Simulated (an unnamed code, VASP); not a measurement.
# Two plane-wave programs on TaSi

INCAR

```
PREC = Accurate
ENCUT = 500
EDIFF = 1E-7
ISMEAR = 0
SIGMA = 0.1
LREAL = F
LASPH = T
NELM = 120
ALGO = Normal
ISIF = 3
LWAVE = F
LCHARG = F
GGA = PE
IBRION = 2
NSW = 100
EDIFFG = -0.01
GGA_COMPAT = F
NELMIN = 4
```

The input KPOINTS:

```
Automatic mesh
0
Gamma
  18 18 6
```

The input POSCAR:

```
TaSi
1.0
    3.0380946587      0.0000000000      0.0000000000
   -1.5190473293      2.6310671535      0.0000000000
    0.0000000000      0.0000000000      8.0220524976
Ta Si
2 2
Direct
    0.0000000000      0.0000000000      0.0000000000
    0.0000000000      0.0000000000      0.5000000000
    0.3333333333      0.6666666667      0.2500000000
    0.6666666667      0.3333333333      0.7500000000
```

Input for the unnamed code:

```yaml
crystal:
  lattice:
    - [3.0380946587, 0.0, 0.0]
    - [-1.5190473293, 2.6310671535, 0.0]
    - [0.0, 0.0, 8.0220524976]
  atoms:
    - { symbol: Ta, position: [0.0, 0.0, 0.0] }
    - { symbol: Ta, position: [0.0, 0.0, 0.5] }
    - { symbol: Si, position: [0.3333333333, 0.6666666667, 0.25] }
    - { symbol: Si, position: [0.6666666667, 0.3333333333, 0.75] }
basis:
  ecutwfc: 420
kpoints:
  mp_grid: { grid: [18, 18, 6] }
hamiltonian:
  xc: pbe
scf:
  occupations: { method: gaussian, width: 0.1 }
output:
  forces: true
  stress: true
  eigenvalues: true
relax:
  adjacent_minimum: "off"
  f_tol: 0.01
  max_steps: 80
  cell: { stress_tol: 0.05 }
```

Alike in both runs: task relaxation of cell and atoms; functional PBE; k mesh 18 × 18 × 6; occupations gaussian, width 0.1 eV; no spin polarisation.

|  | VASP | unnamed code |
| --- | --- | --- |
| version | VASP 6.6.1 | unnamed code |
| potentials or method | VASP PAW PBE potentials, release 64 (Ta_pv, Si) | scalar-relativistic, plane waves, PAW |
| plane-wave cutoff (eV) | 500 | 420 |
| valence electrons in the cell | 30 | 34 |

|  | VASP | unnamed code | unnamed code less VASP |
| --- | --- | --- | --- |
| gap on the k mesh at the Fermi level, each at its own relaxed structure (eV) | none | none | - |
| relaxed volume (Å³/atom) | 16.04 | 16.03 | -0.008 |
| relaxed length of the cell vector where the two differ most in proportion (Å) | 8.016 | 8.014 | -0.0018 |

A gap of «none» marks a metal or a gap that the smearing closes. VASP's potentials hold 30 valence electrons a cell and the unnamed code's 34, so a difference there can come from the potentials and not from the codes.

Spin-orbit coupling is off throughout.

Time and hardware:

- unnamed code: 39 s of wall time on 1 thread of an Intel Xeon 6975P-C (Granite Rapids), started by `dft run input.yaml --threads 1 --pin off --max-ram 2560MiB --backend cpu --events-out ev --progress --plain --runs-dir out`.

Each time is that of a single run on a host shared with other jobs, which can slow it. The unnamed code's time covers its whole relaxation, of 5 steps. The unnamed code was a development build. These times show the scale of the cost.
